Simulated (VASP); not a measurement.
A run of VASP 6.6.1 is set up as follows.

INCAR

```
SYSTEM = YAl2
PREC     = Accurate       ! precision mode
ENCUT    = 400            ! plane-wave cutoff, eV
EDIFF    = 1E-8           ! SCF threshold, eV
ISMEAR   = -1             ! smearing method
SIGMA    = 0.05           ! smearing width, eV
LREAL    = .False.        ! projectors in reciprocal space
LASPH    = .True.         ! aspherical terms in the spheres
NELM     = 120            ! most SCF steps
ALGO     = Normal         ! electronic algorithm
ISIF     = 2              ! what is computed and relaxed
LWAVE    = .False.        ! write WAVECAR
LCHARG   = .False.        ! write CHGCAR
GGA      = PS             ! functional
LEFG     = .True.       
NBANDS   = 26             ! bands
GGA_COMPAT= .False.
```

KPOINTS

```
Automatic mesh
0
Gamma
  6 6 6
  0 0 0
```

File POSCAR:

```
YAl2
1.0
    0.0000000000      3.9244367451      3.9244367451
    3.9244367451      0.0000000000      3.9244367451
    3.9244367451      3.9244367451      0.0000000000
Y Al
2 4
Direct
    0.7500000000      0.7500000000      0.7500000000
    0.5000000000      0.5000000000      0.5000000000
    0.1250000000      0.6250000000      0.1250000000
    0.1250000000      0.1250000000      0.6250000000
    0.6250000000      0.1250000000      0.1250000000
    0.1250000000      0.1250000000      0.1250000000
```

Potentials or basis: VASP PAW PBE potentials, release 64 (Y_sv, Al).

The run is started by

```bash
$ cat potpaw_PBE.64/Y_sv/POTCAR potpaw_PBE.64/Al/POTCAR > POTCAR
$ mpirun -np 1 vasp_std > vasp.out
```

What does it give for the band gap on the k mesh?

Zero (bands 17 and 18 overlap by 2.74 eV).

What does it give for the pressure?

-1.3 GPa.

Electric field gradients, principal values (V/Å²):
```csv
atom,least,middle,greatest (by size)
1 Y,0.000,0.000,0.001
2 Y,0.000,0.000,0.001
3 Al,-3.783,-3.783,7.566
4 Al,-3.783,-3.783,7.566
5 Al,-3.783,-3.783,7.566
6 Al,-3.783,-3.783,7.566
```

Caveat: without QUAD_EFG the Cq values of the log hold for a quadrupole moment of 1 mb, not for the nuclei; the PAW data sets were made with another functional, which shifts forces and pressure a little.

Run time: the VASP run behind this (6 atoms in its input) took 49 s of wall time on one MPI rank of Intel Xeon 8481C. The host was shared with other jobs, which can slow a run.
